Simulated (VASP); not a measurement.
A run of VASP 6.6.1:

File INCAR:

```
ALGO = Normal ; DIPOL = 0.5 0.5 0.500
EDIFF = 1E-6 ; ENCUT = 400
GGA = CA ; GGA_COMPAT = False
IDIPOL = 3 ; ISIF = 2
ISMEAR = 0 ; LASPH = True
LCHARG = False ; LDIPOL = True
LREAL = False ; LWAVE = False
NBANDS = 23 ; NELM = 120
NELMDL = -8 ; PREC = Accurate
SIGMA = 0.15
```

Contents of KPOINTS:

```
k-points
0
Gamma
  6 6 1
```

The input POSCAR:

```
HfH3
1.0
    3.0845540000      0.0000000000      0.0000000000
    0.0000000000      3.0845540000      0.0000000000
    0.0000000000      0.0000000000     20.6268310000
Hf H
2 6
Direct
    0.0000000000      0.0000000000      0.3878443567
    0.0000000000      0.0000000000      0.5373852144
    0.0000000000      0.5000000000      0.4626147856
    0.5000000000      0.0000000000      0.4626147856
    0.5000000000      0.5000000000      0.3878443567
    0.0000000000      0.5000000000      0.6121556433
    0.5000000000      0.0000000000      0.6121556433
    0.5000000000      0.5000000000      0.5373852144
```

Potentials or basis: VASP PAW LDA potentials, release 64 (Hf_pv, H).

Run with:

```bash
$ cat potpaw_LDA.64/Hf_pv/POTCAR potpaw_LDA.64/H/POTCAR > POTCAR
$ mpirun -np 1 vasp_std > vasp.out
```

Hardware: 1 thread of Intel(R) Xeon(R) Processor (Emerald Rapids), with other jobs on the host.

**Question.** Estimate the wall time of this run.

**Answer.** It took 2.2 min on 1 thread of Intel(R) Xeon(R) Processor (Emerald Rapids), on a shared host, peak memory 0.2 GiB. Counts: scf iterations 36, k points 10.
